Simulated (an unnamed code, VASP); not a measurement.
# CS3: VASP beside the unnamed code

INCAR

```
SYSTEM = CS3
ALGO = Normal
EDIFF = 1E-6
EDIFFG = -0.04
ENCUT = 600
GGA = PE
IBRION = 2
ISIF = 3
ISMEAR = 0
IVDW = 12
LASPH = .TRUE.
LCHARG = .FALSE.
LREAL = .FALSE.
LWAVE = .FALSE.
NELM = 60
NSW = 90
PREC = Accurate
SIGMA = 0.1
```

The input KPOINTS:

```
k-points
0
G
  3 3 4
  0 0 0
```

The input POSCAR:

```
CS3
1.0
    6.3045426000      0.0000000000      0.0000000000
   -3.1522713000      5.4598940500      0.0000000000
    0.0000000000      0.0000000000      4.6965183100
C S
2 6
Direct
    0.6666666700      0.3333333300      0.2500000000
    0.3333333300      0.6666666700      0.7500000000
    0.1508466300      0.3016932600      0.2500000000
    0.6983067400      0.8491533700      0.2500000000
    0.1508466300      0.8491533700      0.2500000000
    0.8491533700      0.1508466300      0.7500000000
    0.3016932600      0.1508466300      0.7500000000
    0.8491533700      0.6983067400      0.7500000000
```

Input for the unnamed code:

```yaml
crystal:
  lattice:
    - [6.3045426, 0.0, 0.0]
    - [-3.1522713, 5.45989405, 0.0]
    - [0.0, 0.0, 4.69651831]
  atoms:
    - { symbol: C, position: [0.66666667, 0.33333333, 0.25] }
    - { symbol: C, position: [0.33333333, 0.66666667, 0.75] }
    - { symbol: S, position: [0.15084663, 0.30169326, 0.25] }
    - { symbol: S, position: [0.69830674, 0.84915337, 0.25] }
    - { symbol: S, position: [0.15084663, 0.84915337, 0.25] }
    - { symbol: S, position: [0.84915337, 0.15084663, 0.75] }
    - { symbol: S, position: [0.30169326, 0.15084663, 0.75] }
    - { symbol: S, position: [0.84915337, 0.69830674, 0.75] }
basis:
  ecutwfc: 420
kpoints:
  mp_grid: { grid: [3, 3, 4] }
hamiltonian:
  xc: pbe
  dispersion: d3bj
scf:
  occupations: { method: gaussian, width: 0.1 }
  lower_state_search: "off"
output:
  forces: true
  stress: true
  eigenvalues: true
relax:
  adjacent_minimum: "off"
  f_tol: 0.04
  max_steps: 70
  cell: { stress_tol: 0.4 }
```

Change from the starting cell: species swapped into the SmAg3 type (P6_3/mmc, No. 194).

Alike in both runs: task relaxation of cell and atoms; functional PBE; dispersion D3(BJ); k mesh 3 × 3 × 4; occupations gaussian, width 0.1 eV; no spin polarisation.

|  | VASP | unnamed code |
| --- | --- | --- |
| version | VASP 6.6.1 | unnamed code |
| potentials or method | VASP PAW PBE potentials, release 64 (C, S), cutoff 600 eV | scalar-relativistic, plane waves, PAW |
| valence electrons in the cell | 44 | 44 |

VASP gave:

```
gap on the k mesh at the Fermi level, each at its own relaxed structure (eV)  : none
relaxed volume (Å³/atom)                                                      : 13.75
relaxed length of the cell vector where the two differ most in proportion (Å) : 6.551
```

**Question.** Which values does the unnamed code return?

**Answer.** gap on the k mesh at the Fermi level, each at its own relaxed structure (eV): none; relaxed volume (Å³/atom): 13.83; relaxed length of the cell vector where the two differ most in proportion (Å): 6.568.

A gap of «none» marks a metal or a gap that the smearing closes. The unnamed code's warnings: dispersion switch in reach, relaxed geometry near dispersion switch.

The k mesh is coarse, so the values compare programs but aren't converged. Noted on VASP's run: the volume moved by over 15 %.

Run times:

- unnamed code: 34 s of wall time on 1 thread of an Intel Xeon at 2.7 GHz, started by `dft run input.yaml --threads 1 --pin off --max-ram 2560MiB --backend cpu --events-out ev --progress --plain --runs-dir out`.

Each run was timed once on a shared host, so it is rough. The unnamed code's time covers its whole relaxation, of 13 steps. The unnamed code was a development build. These times show the scale of the cost.
